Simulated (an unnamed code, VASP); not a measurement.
## SnO2 in VASP and in the unnamed code

```xyz
6
Lattice="3.0899 0.0000 0.0000 -1.5450 2.6759 0.0000 0.0000 0.0000 22.4215" Properties=species:S:1:pos:R:3 pbc="T T T"
Sn    0.0000    0.0000    5.7304
Sn    1.0300    4.4599   10.7411
O     0.0000    1.7840    6.9607
O     0.0000    1.7840    4.5000
O     1.0300    2.6759   11.9715
O     1.0300    2.6759    9.5107
```

Alike in both runs: task single point; functional PBE; dispersion D3(BJ); k mesh 9 × 9 × 1; occupations gaussian, width 0.05 eV; no spin polarisation.

```csv
,VASP,unnamed code
version,VASP 6.6.1,unnamed code
potentials or method,"VASP PAW PBE potentials, release 64 (Sn_d, O)","scalar-relativistic, plane waves, PAW"
plane-wave cutoff (eV),520,420
valence electrons in the cell,52,52
```

The unnamed code gave:

```
gap on the k mesh at the Fermi level (eV) : 0.37
least direct gap on the mesh (eV)         : 0.92
rms of the force components (eV/Å)        : 0.038
```

Q: Estimate VASP's values.

A: gap on the k mesh at the Fermi level (eV): 0.33; least direct gap on the mesh (eV): 0.89; rms of the force components (eV/Å): 0.031.

Run times:

|  | VASP | unnamed code |
| --- | --- | --- |
| wall time | not given | 31 s |
| run on | 1 core | 1 thread |
| processor | virtual AMD Turin | Arm Neoverse V2 |
| launch command | `mpirun -np 1 vasp_std > vasp.out` | `dft run input.yaml --threads 1 --pin off --max-ram 3072MiB --backend cpu --events-out ev --progress --plain --runs-dir out` |

Each time is that of a single run on a shared host, so it is rough. A time includes anything else that the run computed. The unnamed code was a development build. These times show the scale of the cost.
